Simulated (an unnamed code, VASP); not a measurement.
**PbO: VASP beside the unnamed code**

The input INCAR:

```
PREC = Accurate ; ENCUT = 520
EDIFF = 1E-6 ; ISMEAR = 0
SIGMA = 0.05 ; LREAL = False
LASPH = True ; NELM = 60
ALGO = Normal ; ISIF = 2
LWAVE = False ; LCHARG = True
LDIPOL = True ; IDIPOL = 3
DIPOL = 0.5 0.5 0.500 ; GGA = PS
LELF = True ; LVHAR = True
LVACPOTAV = True ; NBANDS = 50
```

Contents of KPOINTS:

```
regular mesh
0
Gamma
  7 7 1
```

The input POSCAR:

```
PbO
1.0
    3.9879609043      0.0000000000      0.0000000000
    0.0000000000      3.9879609043      0.0000000000
    0.0000000000      0.0000000000     22.4438944762
Pb O
4 4
Direct
    0.0000000000      0.5000000000      0.3341666041
    0.5000000000      0.0000000000      0.4396990054
    0.0000000000      0.5000000000      0.5603009946
    0.5000000000      0.0000000000      0.6658333959
    0.0000000000      0.0000000000      0.3869328047
    0.5000000000      0.5000000000      0.3869328047
    0.0000000000      0.0000000000      0.6130671953
    0.5000000000      0.5000000000      0.6130671953
```

Input for the unnamed code:

```yaml
crystal:
  lattice:
    - [3.9879609043, 0.0, 0.0]
    - [0.0, 3.9879609043, 0.0]
    - [0.0, 0.0, 22.4438944762]
  atoms:
    - { symbol: Pb, position: [0.0, 0.5, 0.3341666041] }
    - { symbol: O, position: [0.0, 0.0, 0.3869328047] }
    - { symbol: O, position: [0.5, 0.5, 0.3869328047] }
    - { symbol: Pb, position: [0.5, 0.0, 0.4396990054] }
    - { symbol: Pb, position: [0.0, 0.5, 0.5603009946] }
    - { symbol: O, position: [0.0, 0.0, 0.6130671953] }
    - { symbol: O, position: [0.5, 0.5, 0.6130671953] }
    - { symbol: Pb, position: [0.5, 0.0, 0.6658333959] }
basis:
  ecutwfc: 420
kpoints:
  mp_grid: { grid: [7, 7, 1] }
hamiltonian:
  xc: pbesol
scf:
  occupations: { method: gaussian, width: 0.05 }
output:
  forces: true
  eigenvalues: true
  write_density: true
  write_potential: true
  elf: true
  volumetric_format: npy
efield:
  axis: 3
  dipole_correction: true
  ramp_width: 0.04
```

Alike in both runs: task single point; functional PBEsol; k mesh 7 × 7 × 1; occupations gaussian, width 0.05 eV; no spin polarisation.

```csv
,VASP,unnamed code
version,VASP 6.6.1,unnamed code
potentials or method,"VASP PAW PBE potentials, release 64 (Pb_d, O)","scalar-relativistic, plane waves, PAW"
plane-wave cutoff (eV),520,420
valence electrons in the cell,80,80
```

|  | VASP | unnamed code | unnamed code less VASP |
| --- | --- | --- | --- |
| gap on the k mesh at the Fermi level (eV) | 2.12 | 2.14 | +0.025 |
| least direct gap on the mesh (eV) | 2.13 | 2.16 | +0.023 |
| rms of the force components (eV/Å) | 0.032 | 0.014 | -0.0177 |

VASP's potentials were made for PBE, not for PBEsol. The functional is the same, so the differences come from potentials, cutoffs and numerics. The unnamed code's warnings: xc potential rough in thin density.

Neither program's run includes spin-orbit coupling.

How long it took:

|  | VASP | unnamed code |
| --- | --- | --- |
| wall time | not given | 13 s |
| run on | 1 core | 2 threads |
| processor | Intel Xeon Platinum 8488C (Sapphire Rapids) | Arm Neoverse V1 |
| launch command | `mpirun -np 1 vasp_std > vasp.out` | `dft run input.yaml --threads 2 --pin off --max-ram 5632MiB --backend cpu --events-out ev --progress --plain --runs-dir out` |

Each time is that of a single run on a host shared with other jobs, which can slow it. A run may also have computed things that aren't shown. The unnamed code was a development build.
